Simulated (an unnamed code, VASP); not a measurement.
One calculation of TiO2, two programs

File INCAR:

```
SYSTEM = TiO2
PREC = Accurate
ENCUT = 600
EDIFF = 1E-6
ISMEAR = 0
SIGMA = 0.05
LREAL = .FALSE.
LASPH = .TRUE.
NELM = 120
ALGO = Normal
ISIF = 2
LWAVE = .FALSE.
LCHARG = .TRUE.
GGA = PE
IVDW = 12
LELF = .TRUE.
LVHAR = .TRUE.
NBANDS = 60
GGA_COMPAT = .FALSE.
```

Contents of KPOINTS:

```
Automatic mesh
0
G
  9 6 3
  0 0 0
```

File POSCAR:

```
TiO2
1.0
    1.4862023626     -2.5741780023      0.0000000000
    1.4862023626     -0.8580593341     -4.8692577686
   10.8988173256      3.1462175585     -4.0577148072
Ti O
4 8
Direct
   -0.4750250000     -0.7917083333      0.9500500000
    0.3999750000     -0.1667083333      0.2000500000
   -0.2250250000     -0.3750416667      0.4500500000
    0.1499750000     -0.5833750000      0.7000500000
    0.8505442471      0.1152967567      0.1001534995
    0.2255442471     -0.0930365766      0.3501534995
    0.6005442471     -0.3013699099      0.6001534995
   -0.0244557529     -0.5097032433      0.8501534995
    0.5744057529      0.7596199100      0.0499465005
   -0.0505942471      0.5512865766      0.2999465005
    0.3244057529      0.3429532433      0.5499465005
   -0.3005942471      0.1346199100      0.7999465005
```

Input for the unnamed code:

```yaml
crystal:
  lattice:
    - [1.4862023626, -2.5741780023, 0.0]
    - [1.4862023626, -0.8580593341, -4.8692577686]
    - [10.8988173256, 3.1462175585, -4.0577148072]
  atoms:
    - { symbol: Ti, position: [-0.475025, -0.7917083333, 0.95005] }
    - { symbol: Ti, position: [0.399975, -0.1667083333, 0.20005] }
    - { symbol: Ti, position: [-0.225025, -0.3750416667, 0.45005] }
    - { symbol: Ti, position: [0.149975, -0.583375, 0.70005] }
    - { symbol: O, position: [0.8505442471, 0.1152967567, 0.1001534995] }
    - { symbol: O, position: [0.2255442471, -0.0930365766, 0.3501534995] }
    - { symbol: O, position: [0.6005442471, -0.3013699099, 0.6001534995] }
    - { symbol: O, position: [-0.0244557529, -0.5097032433, 0.8501534995] }
    - { symbol: O, position: [0.5744057529, 0.75961991, 0.0499465005] }
    - { symbol: O, position: [-0.0505942471, 0.5512865766, 0.2999465005] }
    - { symbol: O, position: [0.3244057529, 0.3429532433, 0.5499465005] }
    - { symbol: O, position: [-0.3005942471, 0.13461991, 0.7999465005] }
basis:
  ecutwfc: 520.0
kpoints:
  mp_grid: { grid: [9, 6, 3] }
hamiltonian:
  xc: pbe
  pseudopotentials: { kind: paw, paw: { folder: soft_1 } }
  dispersion: d3bj
scf:
  occupations: { method: gaussian, width: 0.05 }
output:
  forces: true
  stress: true
  eigenvalues: true
```

Alike in both runs: task single point; functional PBE; dispersion D3(BJ); k mesh 9 × 6 × 3; occupations gaussian, width 0.05 eV; no spin polarisation.

|  | VASP | unnamed code |
| --- | --- | --- |
| version | VASP 6.6.1 | unnamed code |
| potentials or method | VASP PAW PBE potentials, release 64 (Ti_sv, O) | scalar-relativistic, plane waves, PAW |
| plane-wave cutoff (eV) | 600 | 520 |
| valence electrons in the cell | 96 | 96 |

```tsv
	VASP	unnamed code	unnamed code less VASP
gap on the k mesh at the Fermi level (eV)	1.30	1.31	+0.012
least direct gap on the mesh (eV)	1.34	1.35	+0.012
pressure (GPa)	-0.3	-0.7	-0.47
traceless stress, the component that is largest in VASP (GPa)	-4.88	-4.62	+0.258
rms of the force components (eV/Å)	0.827	0.843	+0.0157
```

Atom by atom the forces differ by 0.031 eV/Å (rms over components).

Cost of the runs:

- unnamed code: 122 s of wall time on 2 threads of an Arm Neoverse N1, started by `dft run input.yaml --threads 2 --pin off --max-ram 4096MiB --backend cpu --events-out ev --progress --plain --runs-dir out`.

Each run was timed once on a host shared with other jobs, which can slow it. A run may also have computed things that aren't shown. The unnamed code was a development build.
